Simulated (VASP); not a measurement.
# Cu (P6_3/mmc) in VASP: further runs

Cu is run at these levels: PBEsol; tasks: relaxation of cell and atoms.

Everything below comes from runs of VASP 6.6.1. Logs are shortened: lines on timing, memory, paths and dates and some standing lists are left out, and cuts for length are marked.

### Step 1. The cell of the first run

Symmetry: P6_3/mmc, No. 194, hexagonal system. Conventional cell: a = 2.521 Å, b = 2.521 Å, c = 4.117 Å, α = 90.00°, β = 90.00°, γ = 120.00°. Cu (site symmetry -6m2) has 12 Cu at 2.52 Å within 3.3 Å.

This isn't the form of Cu at room conditions, which is fcc.

### Step 2. Relaxation of cell and atoms, PBEsol

The input, INCAR:

```
PREC     = Accurate       # precision mode
ENCUT    = 600            # plane-wave cutoff, eV
EDIFF    = 1E-6           # SCF threshold, eV
ISMEAR   = 0              # smearing method
SIGMA    = 0.1            # smearing width, eV
LREAL    = F              # projectors in reciprocal space
LASPH    = T              # aspherical terms in the spheres
NELM     = 80             # most SCF steps
ALGO     = Fast           # electronic algorithm
ISIF     = 3              # what is computed and relaxed
LWAVE    = F              # write WAVECAR
LCHARG   = F              # write CHGCAR
GGA      = PS             # functional
IBRION   = 2              # ionic algorithm
NSW      = 80             # ionic steps
EDIFFG   = -0.015         # ionic threshold
```

The input, KPOINTS:

```
Automatic mesh
0
Gamma
  8 12 12
```

The input, POSCAR:

```
Cu
1.0
    0.0000000000      0.0000000000     -4.1171933787
   -3.7809397010     -2.1829265542      0.0000000000
    0.0000000000      4.3658531083      0.0000000000
Cu
6
Direct
    0.7500000000      0.6666666667      0.6666666667
    0.7500000000      0.0000000000      0.3333333333
    0.7500000000      0.3333333333      0.0000000000
    0.2500000000      0.3333333333      0.3333333333
    0.2500000000      0.6666666667      0.0000000000
    0.2500000000      0.0000000000      0.6666666667
```

Potentials or basis: VASP PAW PBE potentials, release 64 (Cu).

Started as:

```console
$ cat potpaw_PBE.64/Cu/POTCAR > POTCAR
$ mpirun -np 1 vasp_std > vasp.out
```

OUTCAR:

```text
PREC = Accurate
   ENCUT = 600
   EDIFF = 1E-6
   ISMEAR = 0
   LREAL = F
   LASPH = T
   NELM = 80
   ISIF = 3
   GGA = PS
   IBRION = 2
   NSW = 80
   EDIFFG = -0.015

 ion  position               nearest neighbor table
   1  0.750  0.667  0.667-   2 2.52   3 2.52   3 2.52   2 2.52   2 2.52   3 2.52   5 2.52   5 2.52
                             6 2.52   6 2.52   4 2.52   4 2.52
   2  0.750  0.000  0.333-   1 2.52   3 2.52   3 2.52   1 2.52   3 2.52   1 2.52   5 2.52   5 2.52
                             4 2.52   4 2.52   6 2.52   6 2.52
   3  0.750  0.333  0.000-   1 2.52   2 2.52   2 2.52   1 2.52   2 2.52   1 2.52   6 2.52   6 2.52
                             4 2.52   4 2.52   5 2.52   5 2.52
   4  0.250  0.333  0.333-   6 2.52   5 2.52   5 2.52   6 2.52   5 2.52   6 2.52   3 2.52   3 2.52
                             2 2.52   2 2.52   1 2.52   1 2.52
   5  0.250  0.667  0.000-   4 2.52   6 2.52   6 2.52   4 2.52   6 2.52   4 2.52   2 2.52   2 2.52
                             1 2.52   1 2.52   3 2.52   3 2.52
   6  0.250  0.000  0.667-   4 2.52   5 2.52   5 2.52   5 2.52   4 2.52   4 2.52   3 2.52   3 2.52
                             1 2.52   1 2.52   2 2.52   2 2.52
[... 7 lines left out ...]
 A1 = (  -3.7809397010,  -2.1829265542,   0.0000000000)
 A2 = (   0.0000000000,   4.3658531083,   0.0000000000)
 A3 = (   0.0000000000,   0.0000000000,  -4.1171933787)

Analysis of symmetry for initial positions (statically):
=====================================================================
 Subroutine PRICEL returns following result:

  LATTYP: Found a hexagonal cell.
 ALAT       =     2.5206264671
 C/A-ratio  =     1.6334008360

  Lattice vectors:

 A1 = (   2.5206264671,   0.0000000005,   0.0000000000)
 A2 = (  -1.2603132335,  -2.1829265544,   0.0000000000)
 A3 = (   0.0000000000,   0.0000000000,  -4.1171933787)

   3 primitive cells build up your supercell.

 Routine SETGRP: Setting up the symmetry group for a
 hexagonal supercell.

 Subroutine GETGRP returns: Found 24 space group operations
 (whereof 12 operations were pure point group operations)
 out of a pool of 24 trial point group operations.

The static configuration has the point symmetry D_3d.
 The point group associated with its full space group is D_6h.

Analysis of symmetry for dynamics (positions and initial velocities):
=====================================================================
 Subroutine PRICEL returns following result:

  LATTYP: Found a hexagonal cell.
 ALAT       =     2.5206264671
 C/A-ratio  =     1.6334008360

  Lattice vectors:

 A1 = (   2.5206264671,   0.0000000005,   0.0000000000)
 A2 = (  -1.2603132335,  -2.1829265544,   0.0000000000)
 A3 = (   0.0000000000,   0.0000000000,  -4.1171933787)

[... 118 lines left out ...]
   POTIM  = 0.5000    time-step for ionic-motion
   TEBEG  =    0.0;   TEEND  =   0.0 temperature during run
   PSTRESS=    0.0 pullay stress
   NELECT =      66.0000    total number of electrons
   NUPDOWN=      -1.0000    fix difference up-down
   EMIN   =  10.00;   EMAX   =-10.00  energy-range for DOS
   EFERMI =   0.00;   METHOD = LEGACY
   ISMEAR =     0;   SIGMA  =   0.10  broadening in eV -4-tet -1-fermi 0-gaus
   EFERMI_NEDOS =   21; number of points for ismear=-14 and -15
   IALGO  =     68    algorithm
   IMIX   =      4    mixing-type and parameters
     AMIX     =   0.40;   BMIX     =  1.00
     AMIX_MAG =   1.60;   BMIX_MAG =  1.00
  volume/ion in A,a.u.               =      11.33        76.44
  Fermi-wavevector in a.u.,A,eV,Ry     =   1.621186  3.063597 35.759418  2.628243
  Thomas-Fermi vector in A             =   2.715003
   LORBIT       =      0    0 simple, 1 ext, 2 COOP (PROOUT), +10 PAW based schemes
   GGA     = PS    functional components
   LHFCALC =     F    Hartree Fock is set to
   AEXX    =    0.0000 exact exchange contribution
   IVDW    =     0    specifies the selected vdW correction
   LEPSILON=     F    determine dielectric tensor
   LRPA    =     F    only Hartree local field effects (RPA)
 conjugate gradient relaxation of ions
 non-spin polarized calculation
 RMM-DIIS sequential band-by-band and
 Gauss-broadening in eV      SIGMA  =   0.10
  energy-cutoff  :      600.00
  volume of cell :       67.96
 maximum number of plane-waves:      2288
 NGX is ok and might be reduce to    36
   NGX = 17   NGY = 17   NGZ = 17

--------------------------------------- Ionic step        1  -------------------------------------------

 number of electron      66.0000010 magnetization

 Free energy of the ion-electron system (eV)
  ---------------------------------------------------
  ext. energy  EPLUGINS =         0.00000000
  ---------------------------------------------------
  free energy    TOTEN  =       -25.80638156 eV

  energy without entropy =      -25.79891017  energy(sigma->0) =      -25.80264587

------------------------ aborting loop because EDIFF is reached ----------------------------------------

  FORCE on cell =-STRESS in cart. coord.  units (eV):
  Direction    XX          YY          ZZ          XY          YZ          ZX
  --------------------------------------------------------------------------------------
  -------------------------------------------------------------------------------------
  Total        0.0961161      0.0961161      0.6576533      0.0000000      0.0000000      0.0000000
  in kB        2.2658778      2.2658778     15.5037750      0.0000000      0.0000000      0.0000000
  external PRESSURE =       6.6785102 kB  Pullay stress =       0.0000000 kB
[... 307 lines left out ...]
--------------------------------------- Ionic step        9  -------------------------------------------

 number of electron      66.0000036 magnetization

 Free energy of the ion-electron system (eV)
  ---------------------------------------------------
  ext. energy  EPLUGINS =         0.00000000
  ---------------------------------------------------
  free energy    TOTEN  =       -25.80825413 eV

  energy without entropy =      -25.80100886  energy(sigma->0) =      -25.80463150

 E-fermi :   7.8283     XC(G=0): -13.1252

 val. band max:        7.8054601127   @ k =   0.0000   0.1667   0.0000
 cond. band min:       7.8636032898   @ k =   0.0000   0.5000   0.0000
 fundamental gap:      0.0581431771
 Fermi energy:         7.8283109437

 k-point     1 :       0.0000    0.0000    0.0000
  band No.  band energies     occupation
      1      -1.8088      2.00000
      2       2.5450      2.00000
      3       3.5256      2.00000
      4       3.5256      2.00000
      5       3.6558      2.00000
      6       3.6558      2.00000
[... 997 lines left out ...]
     38      13.3557      0.00000
     39      17.1004      0.00000

 [... further k-points ...]
[... 5 lines left out ...]
  --------------------------------------------------------------------------------------
  -------------------------------------------------------------------------------------
  Total       -0.0130094     -0.0130094      0.0229532     -0.0000000      0.0000000      0.0000000
  in kB       -0.3052480     -0.3052480      0.5385649     -0.0000000      0.0000000      0.0000000
  external PRESSURE =      -0.0239771 kB  Pullay stress =       0.0000000 kB
[... 21 lines left out ...]
  FREE ENERGIE OF THE ION-ELECTRON SYSTEM (eV)
  ---------------------------------------------------
  free  energy   TOTEN  =       -25.8082541335 eV

  energy  without entropy=      -25.8010088626  energy(sigma->0) =      -25.80463150

 reached required accuracy - stopping structural energy minimisation
```

OSZICAR:

```text
N       E                     dE             d eps       ncg     rms          rms(c)
DAV:   1     0.591078692353E+03    0.59108E+03   -0.31901E+04  7506   0.342E+03
DAV:   2     0.395933797651E+02   -0.55149E+03   -0.53843E+03  7410   0.522E+02
[... 72 lines left out ...]
   8 F= -.25808264E+02 E0= -.25804645E+02  d E =-.267276E-03
       N       E                     dE             d eps       ncg     rms          rms(c)
DAV:   1    -0.258084271434E+02   -0.16232E-03   -0.35808E-03  9304   0.707E-01    0.102E-01
RMM:   2    -0.258083061015E+02    0.12104E-03   -0.10153E-03  7416   0.444E-01    0.477E-02
RMM:   3    -0.258082670006E+02    0.39101E-04   -0.17135E-04  7451   0.202E-01    0.272E-02
RMM:   4    -0.258082535308E+02    0.13470E-04   -0.40675E-05  7650   0.381E-02    0.344E-03
RMM:   5    -0.258082541335E+02   -0.60271E-06   -0.78729E-06  6331   0.302E-02
   9 F= -.25808254E+02 E0= -.25804631E+02  d E =-.257281E-03
```

Wall time 35 min (1 thread of AMD EPYC 7R13, shared host); peak memory 0.33 GiB.

What came out:

```yaml
Free_energy: -25.8083 eV
Relaxed_volume: 11.38 Å³/atom
Relaxed_cell: a = 4.140 Å, b = 4.364 Å, c = 4.364 Å, α = 120.00°, β = 90.00°, γ = 90.00°
Space_group_after_relaxing_to_0.1_Å: P6_3/mmc (No. 194)
Energy_gained_by_relaxing: 0.3 meV/atom
Ionic_steps: 9
Pressure_after_relaxing: 0.0 GPa
Band_gap_on_the_k_mesh: zero (bands 33 and 34 overlap by 5.44 eV)
```

The path:
```
step  energy change (eV)  largest force (eV/Å)  pressure (GPa)  volume (Å³)
   1              0.0000                0.0000            0.67        67.96
   2             -0.0016                0.0000           -0.55        68.43
   3             -0.0016                0.0000           -0.18        68.34
   4             -0.0016                0.0000           -0.18        68.36
   5             -0.0016                0.0000           -0.24        68.39
   6             -0.0016                0.0000           -0.30        68.37
   7             -0.0016                0.0000           -0.26        68.36
   8             -0.0019                0.0000            0.33        68.27
   9             -0.0019                0.0000            0.00        68.28
```

Final structure:
```
CELL_PARAMETERS angstrom
0.00000 0.00000 -4.14017
-3.77933 -2.18200 0.00000
0.00000 4.36399 0.00000
ATOMIC_POSITIONS crystal
Cu 0.75000 0.66667 0.66667
Cu 0.75000 0.00000 0.33333
Cu 0.75000 0.33333 0.00000
Cu 0.25000 0.33333 0.33333
Cu 0.25000 0.66667 0.00000
Cu 0.25000 0.00000 0.66667
```

Caveat: the PAW data sets were made with another functional, which shifts forces and pressure a little.

### Step 3. Relaxation of cell and atoms, PBEsol

The input, INCAR:

```
SYSTEM = Cu
ALGO = Fast
EDIFF = 1E-7
EDIFFG = -0.01
ENCUT = 600
GGA = PS
IBRION = 2
ISIF = 3
ISMEAR = 0
LASPH = .TRUE.
LCHARG = .FALSE.
LREAL = .FALSE.
LWAVE = .FALSE.
NELM = 60
NSW = 80
PREC = Accurate
SIGMA = 0.1
```

The input, KPOINTS:

```
k-points
0
G
  18 18 10
  0 0 0
```

The input, POSCAR:

```
Cu
1.0
    2.5232603359      0.0000000000      0.0000000000
   -1.2616301679      2.1852075513      0.0000000000
    0.0000000000      0.0000000000      4.1116910574
Cu
2
Direct
    0.3333333333      0.6666666667      0.2500000000
    0.6666666667      0.3333333333      0.7500000000
```

Potentials or basis: VASP PAW PBE potentials, release 64 (Cu).

Started as:

```console
$ cat potpaw_PBE.64/Cu/POTCAR > POTCAR
$ mpirun -np 1 vasp_std > vasp.out
```

It took 7.6 min on 1 thread of Intel Xeon Platinum 8259CL at 2.50GHz (Skylake/Cascade Lake), shared host; peak memory 0.22 GiB.

The run converged. Its results:

- Free energy: -8.5972 eV
- Relaxed volume: 11.38 Å³/atom
- Relaxed cell: a = 2.525 Å, b = 2.525 Å, c = 4.123 Å, α = 90.00°, β = 90.00°, γ = 120.00°
- Space group after relaxing (to 0.1 Å): P6_3/mmc (No. 194)
- Energy gained by relaxing: 0.1 meV/atom
- Ionic steps: 13
- Pressure after relaxing: -0.1 GPa
- Band gap on the k mesh: zero (bands 11 and 12 overlap by 6.11 eV)

The path:
```tsv
step	energy change (eV)	largest force (eV/Å)	pressure (GPa)	volume (Å³)
1	0.0000	0.0000	0.64	22.67
2	-0.0002	0.0000	-0.53	22.82
3	-0.0002	0.0000	0.11	22.77
4	-0.0002	0.0000	-0.11	22.78
5	-0.0002	0.0000	-0.12	22.78
6	-0.0002	0.0000	-0.09	22.77
7	-0.0002	0.0000	0.12	22.75
8	-0.0002	0.0000	0.11	22.76
9	-0.0002	0.0000	0.08	22.76
10	-0.0002	0.0000	0.17	22.77
11	-0.0002	0.0000	-0.09	22.77
12	-0.0002	0.0000	-0.20	22.77
13	-0.0002	0.0000	-0.08	22.77
```

Final structure:
```
CELL_PARAMETERS angstrom
2.52492 0.00000 0.00000
-1.26246 2.18664 0.00000
0.00000 0.00000 4.12349
ATOMIC_POSITIONS crystal
Cu 0.33333 0.66667 0.25000
Cu 0.66667 0.33333 0.75000
```

Levels at points of the mesh, in eV from the Fermi level:
| k point | band 8 | band 9 | band 10 | band 11 | band 12 | band 13 | band 14 | band 15 |
| --- | --- | --- | --- | --- | --- | --- | --- | --- |
| (0.00, 0.00, 0.00) | -2.49 | -2.49 | -1.70 | -1.70 | -1.08 | 3.99 | 21.71 | 22.32 |
| (0.50, 0.00, 0.00) | -1.60 | -1.55 | -1.49 | 0.05 | 1.68 | 7.96 | 8.37 | 10.95 |
| (0.00, 0.00, 0.50) | -3.05 | -1.93 | -1.93 | -1.93 | -1.93 | 12.79 | 12.79 | 22.41 |
| (0.50, 0.00, 0.50) | -1.89 | -1.53 | -1.53 | 0.49 | 0.49 | 5.09 | 5.09 | 16.51 |

Caveat: the PAW data sets were made with another functional, which shifts forces and pressure a little.

The gap in the log of VASP goes by the Fermi energy; the results here count the filled bands.